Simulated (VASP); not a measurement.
Wanted: the native input for a VASP 6.6.1 run.

* Task: relaxation of cell and atoms
* Functional: PBE
* Potentials or basis: VASP PAW PBE potentials, release 64 (B, Pd)
* Cutoff: 500 eV
* k mesh: 4 × 4 × 4
* Occupations: gaussian, width 0.2 eV
* Spin: no spin polarisation
* Dipole correction: no
* Further INCAR settings: ALGO = Normal; EDIFF = 1e-07; IBRION = 2; EDIFFG = -0.08; NSW = 36; ISIF = 3

The structure of B3Pd lies in POSCAR:

```
B3Pd
1.0
    0.0000000000      3.3817403700      3.3817403700
    3.3817403700      0.0000000000      3.3817403700
    3.3817403700      3.3817403700      0.0000000000
B Pd
6 2
Direct
    0.6250000000      0.6250000000      0.6250000000
    0.6250000000      0.6250000000      0.1250000000
    0.6250000000      0.1250000000      0.6250000000
    0.1250000000      0.6250000000      0.6250000000
    0.7500000000      0.7500000000      0.7500000000
    0.5000000000      0.5000000000      0.5000000000
    0.0000000000      0.0000000000      0.0000000000
    0.2500000000      0.2500000000      0.2500000000
```

The cell was generated, and may not be a known phase.

These files were run (other wordings do the same):

INCAR

```
SYSTEM = B3Pd
ALGO     = Normal         ! electronic algorithm
EDIFF    = 1E-7           ! SCF threshold, eV
EDIFFG   = -0.08          ! ionic threshold
ENCUT    = 500            ! plane-wave cutoff, eV
GGA      = PE             ! functional
GGA_COMPAT= .FALSE.      
IBRION   = 2              ! ionic algorithm
ISIF     = 3              ! what is computed and relaxed
ISMEAR   = 0              ! smearing method
LASPH    = .TRUE.         ! aspherical terms in the spheres
LCHARG   = .FALSE.        ! write CHGCAR
LREAL    = .FALSE.        ! projectors in reciprocal space
LWAVE    = .FALSE.        ! write WAVECAR
NELM     = 120            ! most SCF steps
NELMIN   = 4            
NSW      = 36             ! ionic steps
PREC     = Accurate       ! precision mode
SIGMA    = 0.2            ! smearing width, eV
```

KPOINTS

```
k-points
0
G
  4 4 4
  0 0 0
```

Potentials or basis: VASP PAW PBE potentials, release 64 (B, Pd).

The run is started by

```sh
$ cat potpaw_PBE.64/B/POTCAR potpaw_PBE.64/Pd/POTCAR > POTCAR
$ mpirun -np 1 vasp_std > vasp.out
```

It gave:

```
Relaxed volume                        : 12.13 Å³/atom
Relaxed cell                          : a = 5.159 Å, b = 5.159 Å, c = 5.159 Å, α = 60.00°, β = 60.00°, γ = 60.00°
Space group after relaxing (to 0.1 Å) : Fd-3m (No. 227)
Energy gained by relaxing             : 238.0 meV/atom
Ionic steps                           : 3
Pressure after relaxing               : 0.3 GPa
Band gap on the k mesh                : zero (bands 19 and 20 overlap by 0.56 eV)
```

Caveat: the k points lie up to 0.37 Å⁻¹ apart in the final cell, too coarse for converged energies and pressures of a metal; the volume moved by over 15 % at a fixed basis, so the end points are rough.

It took 39 s on 1 thread of Intel Xeon 8481C, with other jobs on the host, peak memory 0.21 GiB.
